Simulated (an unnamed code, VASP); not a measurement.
One calculation of CdTe, two programs

Contents of INCAR:

```
SYSTEM = CdTe
  PREC = Accurate
  ENCUT = 520
  EDIFF = 1E-6
  ISMEAR = 0
  SIGMA = 0.05
  LREAL = .FALSE.
  LASPH = .TRUE.
  NELM = 80
  ALGO = Normal
  ISIF = 2
  LWAVE = .FALSE.
  LCHARG = .TRUE.
  GGA = PE
  LELF = .TRUE.
  LVHAR = .TRUE.
  NBANDS = 36
```

The input KPOINTS:

```
regular mesh
0
G
  8 8 3
  0 0 0
```

Contents of POSCAR:

```
CdTe
1.0
    3.3086866844     -3.3086866844      0.0000000000
    3.3086866844      0.0000000000     -3.3086866844
    6.6173733688      6.6173733688      6.6173733688
Cd Te
3 3
Direct
    0.6666666667      0.6666666667      0.3333333333
    0.0000000000      0.0000000000      0.0000000000
    0.3333333333      0.3333333333      0.6666666667
    0.6666666667      0.6666666667      0.0833333333
    1.0000000000      1.0000000000      0.7500000000
    0.3333333333      0.3333333333      0.4166666667
```

Input for the unnamed code:

```yaml
crystal:
  lattice:
    - [3.3086866844, -3.3086866844, 0.0]
    - [3.3086866844, 0.0, -3.3086866844]
    - [6.6173733688, 6.6173733688, 6.6173733688]
  atoms:
    - { symbol: Cd, position: [0.6666666667, 0.6666666667, 0.3333333333] }
    - { symbol: Cd, position: [0.0, 0.0, 0.0] }
    - { symbol: Cd, position: [0.3333333333, 0.3333333333, 0.6666666667] }
    - { symbol: Te, position: [0.6666666667, 0.6666666667, 0.0833333333] }
    - { symbol: Te, position: [1.0, 1.0, 0.75] }
    - { symbol: Te, position: [0.3333333333, 0.3333333333, 0.4166666667] }
basis:
  ecutwfc: 420
kpoints:
  mp_grid: { grid: [8, 8, 3] }
hamiltonian:
  xc: pbe
scf:
  occupations: { method: gaussian, width: 0.05 }
output:
  forces: true
  stress: true
  eigenvalues: true
```

Alike in both runs: task single point; functional PBE; k mesh 8 × 8 × 3; occupations gaussian, width 0.05 eV; no spin polarisation.

```csv
,VASP,unnamed code
version,VASP 6.6.1,unnamed code
potentials or method,"VASP PAW PBE potentials, release 64 (Cd, Te), cutoff 520 eV","scalar-relativistic, plane waves, PAW"
valence electrons in the cell,54,108
```

|  | VASP | unnamed code | unnamed code less VASP |
| --- | --- | --- | --- |
| gap on the k mesh at the Fermi level (eV) | 0.58 | 0.59 | +0.003 |
| least direct gap on the mesh (eV) | 0.58 | 0.59 | +0.003 |
| pressure (GPa) | 0.1 | 0.0 | -0.10 |

VASP's potentials hold 54 valence electrons a cell and the unnamed code's 108, so a difference there can come from the potentials and not from the codes.

Spin-orbit coupling is off throughout.

How long it took:

|  | unnamed code | VASP |
| --- | --- | --- |
| wall time | 16 s | not given |
| run on | 2 threads | 1 core |
| processor | AMD EPYC 7R43 (Zen 3) | Intel Xeon 8259CL |
| launch command | `dft run input.yaml --threads 2 --pin off --max-ram 5120MiB --backend cpu --events-out ev --progress --plain --runs-dir out` | `mpirun -np 1 vasp_std > vasp.out` |

Each run was timed once on a host shared with other jobs, which can slow it. A run may also have computed things that aren't shown. The unnamed code was a development build.
